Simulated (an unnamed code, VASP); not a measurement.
**SnCl2: VASP beside the unnamed code**

```xyz
3
Lattice="4.2303 0.0000 0.0000 -2.1151 3.6635 0.0000 0.0000 0.0000 5.7343" Properties=species:S:1:pos:R:3 pbc="T T T"
Sn    0.0000    0.0000    0.0000
Cl    0.0000    2.4424    1.4883
Cl    2.1151    1.2212    4.2459
```

Alike in both runs: task single point; functional HSE06; k mesh 3 × 3 × 3; no spin polarisation.

|  | VASP | unnamed code |
| --- | --- | --- |
| version | VASP 6.6.1 | unnamed code |
| potentials or method | VASP PAW PBE potentials, release 64 (Sn_d, Cl) | plane waves |
| plane-wave cutoff (eV) | 400 | 420 |
| occupations | gaussian, width 0.01 eV | fixed |
| valence electrons in the cell | 28 | 28 |

The unnamed code gave:

- gap on the k mesh at the Fermi level (eV): 3.04
- pressure (GPa): 1.0
- traceless stress, the component that is largest in VASP (GPa): -0.08
- rms of the force components (eV/Å): 0.040

Q: Estimate VASP's values.

A: gap on the k mesh at the Fermi level (eV): 3.04; pressure (GPa): 1.0; traceless stress, the component that is largest in VASP (GPa): -0.06; rms of the force components (eV/Å): 0.039.

Atom by atom the forces differ by 0.001 eV/Å (rms over components). The unnamed code's warnings: stress exchange threshold loose, stress scf threshold loose.

The k mesh is coarse, so the values compare programs but aren't converged.

Run times:

|  | VASP | unnamed code |
| --- | --- | --- |
| wall time | not given | 16 s |
| run on | 1 core | 4 threads |
| processor | Intel Xeon 8481C | not recorded |
| launch command | `mpirun -np 1 vasp_std > vasp.out` | `dft run input.yaml --threads 4 --pin off --max-ram 3686MiB --backend cpu --events-out ev --progress --plain --runs-dir out` |

Each run was timed once on a shared host, so it is rough. A time includes anything else that the run computed. The unnamed code was a development build.
